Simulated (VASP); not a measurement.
Runs of VASP 6.6.1 on MgO. The structure is that of space group Fm-3m (No. 225), or close to it. The cells are those of the table. 

```csv
task,cell,cutoff (eV),gap on the mesh (eV),pressure (GPa)
relaxation of the atoms,"atoms relaxed from a = 2.922, b = 2.922, c = 2.948 Å, angles 59.7, 59.7, 59.8°, 2 atoms",520,5.16,1.4
single point,"a = 2.922, b = 2.922, c = 2.948 Å, angles 59.7, 59.7, 59.8°, 2 atoms",600,5.16,(a)
single point,"a = 2.924, b = 2.924, c = 2.960 Å, angles 59.6, 59.6, 59.7°, 2 atoms",600,5.10,0.4
relaxation of the atoms,"atoms relaxed from a = 2.923, b = 2.923, c = 2.955 Å, angles 59.6, 59.6, 59.8°, 2 atoms",520,5.12,0.9
relaxation of the atoms,"atoms relaxed from a = 2.924, b = 2.924, c = 2.960 Å, angles 59.6, 59.6, 59.7°, 2 atoms",520,5.10,0.7
single point,"a = 2.923, b = 2.923, c = 2.955 Å, angles 59.6, 59.6, 59.8°, 2 atoms",600,5.12,0.7
```

Alike in all rows: level LDA; potentials or basis VASP PAW LDA potentials, release 64 (Mg, O); no spin polarisation; k mesh 8 × 8 × 8; smearing gaussian 0.02 eV.

Fill in the values left out.

(a) 1.1.

Wall-clock times with 2 atoms in the input: LDA relaxation (3 runs), 7.5 to 7.7 s each; LDA single point (2 runs), 9.7 to 10 s each. They ran on one MPI rank of Intel Xeon Platinum 8259CL (Skylake/Cascade Lake). Launch command: `mpirun -np 1 vasp_std > vasp.out`. This isn't a like-for-like benchmark. The hosts were shared, so the times are rough.
